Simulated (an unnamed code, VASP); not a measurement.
## One calculation of Co, two programs

File INCAR:

```
PREC = Accurate ; ENCUT = 520
EDIFF = 1E-7 ; ISMEAR = -1
SIGMA = 0.05 ; LREAL = F
LASPH = T ; NELM = 150
ALGO = Normal ; ISIF = 2
LWAVE = F ; LCHARG = T
ISPIN = 2 ; MAGMOM = 1.891
LORBIT = 11 ; LMAXMIX = 4
GGA = PE ; LELF = T
LVHAR = T ; NBANDS = 14
```

Contents of KPOINTS:

```
regular mesh
0
Gamma
  22 22 22
```

POSCAR

```
Co
1.0
    2.3401138536      0.0000000000      0.0000000000
    0.0000000000      2.3401138536      0.0000000000
    0.0000000000      0.0000000000      2.3401138536
Co
1
Direct
    0.0000000000      0.0000000000      0.0000000000
```

Input for the unnamed code:

```yaml
crystal:
  lattice:
    - [2.3401138536, 0.0, 0.0]
    - [0.0, 2.3401138536, 0.0]
    - [0.0, 0.0, 2.3401138536]
  atoms:
    - { symbol: Co, position: [0.0, 0.0, 0.0], spin: 1.891 }
hamiltonian:
  xc: pbe
  pseudopotentials:
    kind: paw
    paw:
      Co: "pseudopotentials/Co.paw"
basis:
  ecutwfc: 420
  fft_grid_basis: typed
kpoints:
  mp_grid: { grid: [22, 22, 22], shift: [0, 0, 0] }
magnetization:
  spin_polarized: true
scf:
  occupations: { method: fermi_dirac, width: 0.05 }
```

Alike in both runs: task single point; functional PBE; k mesh 22 × 22 × 22; occupations fermi-dirac, width 0.05 eV; collinear spin.

|  | VASP | unnamed code |
| --- | --- | --- |
| version | VASP 6.6.1 | unnamed code |
| potentials or method | VASP PAW PBE potentials, release 64 (Co) | plane waves (420 eV) with PAW, scalar-relativistic |
| plane-wave cutoff (eV) | 520 | 420 |
| valence electrons in the cell | 9 | 17 |

```csv
,VASP,unnamed code,unnamed code less VASP
net moment per atom (μB),1.87,1.88,+0.011
size of the moment on the site where the two differ most (μB),1.88,1.90,+0.022
```

Site moments also hang on the region over which each program counts them. VASP's potentials hold 9 valence electrons a cell and the unnamed code's 17, so a difference there can come from the potentials and not from the codes.
